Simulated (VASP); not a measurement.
Input of a VASP 6.6.1 run:

Contents of INCAR:

```
PREC = Accurate ; ENCUT = 520
EDIFF = 1E-6 ; ISMEAR = 0
SIGMA = 0.02 ; LREAL = F
LASPH = T ; NELM = 100
ALGO = Normal ; ISIF = 2
LWAVE = F ; LCHARG = F
GGA = PS ; NBANDS = 35
```

The input KPOINTS:

```
regular mesh
0
Gamma
  6 6 8
```

Contents of POSCAR:

```
SnO2
1.0
    4.7686576438      0.0000000000      0.0000000000
    0.0000000000      4.7700658055      0.0000000000
    0.0000000000      0.0000000000      3.2762187241
Sn O
2 4
Direct
    0.5000000000      0.5000000000      0.5000000000
    0.0000000000      0.0000000000      0.0000000000
    0.3070019902      0.3070940178      0.0000000000
    0.8070019902      0.1929059822      0.5000000000
    0.1929980098      0.8070940178      0.5000000000
    0.6929980098      0.6929059822      0.0000000000
```

Potentials or basis: VASP PAW PBE potentials, release 64 (Sn_d, O).

Command:

```sh
$ cat potpaw_PBE.64/Sn_d/POTCAR potpaw_PBE.64/O/POTCAR > POTCAR
$ mpirun -np 1 vasp_std > vasp.out
```

Problem. Estimate the band gap on the k mesh.

Solution. 0.64 eV.

Problem. What does it give for the pressure?

Solution. -3.8 GPa.

Forces in eV/Å, atoms in the order of the input:
```
Sn   0.000  0.000  0.000
Sn   0.000  0.000  0.000
O   -0.007 -0.008  0.000
O   -0.007  0.008  0.000
O    0.007 -0.008  0.000
O    0.007  0.008  0.000
```

Caveat: the cell differs from its parent crystal (strain along c alone, the other axes held: +2.0 %, then relaxed in part); the cell stands under tension; semilocal functionals underestimate gaps, and a narrow one can read as zero; the PAW data sets were made with another functional, which shifts forces and pressure a little; spin-orbit coupling is left out, which moves the levels of the heavy elements.

Timing: the PBEsol single point behind this (6 atoms in its input) took 86 s on one MPI rank of AMD EPYC 9R45 (Zen 5). The host was shared, so the time is rough.
